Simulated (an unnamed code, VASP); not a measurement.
**Hf2N in VASP and in the unnamed code**

INCAR

```
SYSTEM = Hf2N
ALGO     = Normal         ! electronic algorithm
EDIFF    = 1E-7           ! SCF threshold, eV
ENCUT    = 520            ! plane-wave cutoff, eV
GGA      = CA             ! functional
ISIF     = 2              ! what is computed and relaxed
ISMEAR   = 0              ! smearing method
LASPH    = .True.         ! aspherical terms in the spheres
LCHARG   = .True.         ! write CHGCAR
LELF     = .True.         ! ELF
LREAL    = .False.        ! projectors in reciprocal space
LVHAR    = .True.       
LWAVE    = .False.        ! write WAVECAR
NBANDS   = 34             ! bands
NELM     = 80             ! most SCF steps
PREC     = Accurate       ! precision mode
SIGMA    = 0.15           ! smearing width, eV
```

The input KPOINTS:

```
k-points
0
Gamma
  8 8 12
  0 0 0
```

File POSCAR:

```
Hf2N
1.0
    5.0683330392      0.0000000000      0.0000000000
    0.0000000000      5.2521585898      0.0000000000
    0.0000000000      0.0000000000      3.2005839592
Hf N
4 2
Direct
    0.3092031779      0.2816036895      0.0000000000
    0.6907968221      0.7183963105      0.0000000000
    0.8092031779      0.2183963105      0.5000000000
    0.1907968221      0.7816036895      0.5000000000
    0.0000000000      0.0000000000      0.0000000000
    0.5000000000      0.5000000000      0.5000000000
```

Input for the unnamed code:

```yaml
crystal:
  lattice:
    - [5.0683330392, 0.0, 0.0]
    - [0.0, 5.2521585898, 0.0]
    - [0.0, 0.0, 3.2005839592]
  atoms:
    - { symbol: Hf, position: [0.3092031779, 0.2816036895, 0.0] }
    - { symbol: Hf, position: [0.6907968221, 0.7183963105, 0.0] }
    - { symbol: Hf, position: [0.8092031779, 0.2183963105, 0.5] }
    - { symbol: Hf, position: [0.1907968221, 0.7816036895, 0.5] }
    - { symbol: "N", position: [0.0, 0.0, 0.0] }
    - { symbol: "N", position: [0.5, 0.5, 0.5] }
basis:
  ecutwfc: 520.0
kpoints:
  mp_grid: { grid: [8, 8, 12] }
hamiltonian:
  xc: lda
  pseudopotentials: { kind: paw, paw: { folder: soft_1 } }
scf:
  occupations: { method: gaussian, width: 0.15 }
output:
  forces: true
  stress: true
  eigenvalues: true
  write_density: true
  write_potential: true
  elf: true
  volumetric_format: npy
```

Change from the starting cell: mode 4 frozen in at +0.102 Å, normal strain along x -0.0350.

Alike in both runs: task single point; functional LDA; k mesh 8 × 8 × 12; occupations gaussian, width 0.15 eV; no spin polarisation.

|  | VASP | unnamed code |
| --- | --- | --- |
| version | VASP 6.6.1 | unnamed code |
| potentials or method | VASP PAW LDA potentials, release 64 (Hf_pv, N), cutoff 520 eV | scalar-relativistic, plane waves, PAW |
| valence electrons in the cell | 50 | 114 |

VASP gave:

```
gap on the k mesh at the Fermi level (eV)                     : none
pressure (GPa)                                                : 8.1
traceless stress, the component that is largest in VASP (GPa) : 8.67
rms of the force components (eV/Å)                            : 0.095
```

**Question.** Which values does the unnamed code return?

**Answer.** gap on the k mesh at the Fermi level (eV): none; pressure (GPa): 8.2; traceless stress, the component that is largest in VASP (GPa): 8.60; rms of the force components (eV/Å): 0.092.

LDA's correlation is that of Perdew and Zunger in VASP and of Perdew and Wang (1992) in the unnamed code. Atom by atom the forces differ by 0.003 eV/Å (rms over components). A gap of «none» marks a metal or a gap that the smearing closes. VASP's potentials hold 50 valence electrons a cell and the unnamed code's 114, so a difference there can come from the potentials and not from the codes.

Spin-orbit coupling is off throughout.

How long it took:

- unnamed code: 67 s of wall time on 4 threads of an Arm Neoverse N1, started by `dft run input.yaml --threads 4 --pin off --max-ram 8192MiB --backend cpu --events-out ev --progress --plain --runs-dir out`.

Each run was timed once on a host shared with other jobs, which can slow it. A run may also have computed things that aren't shown. The unnamed code was a development build.
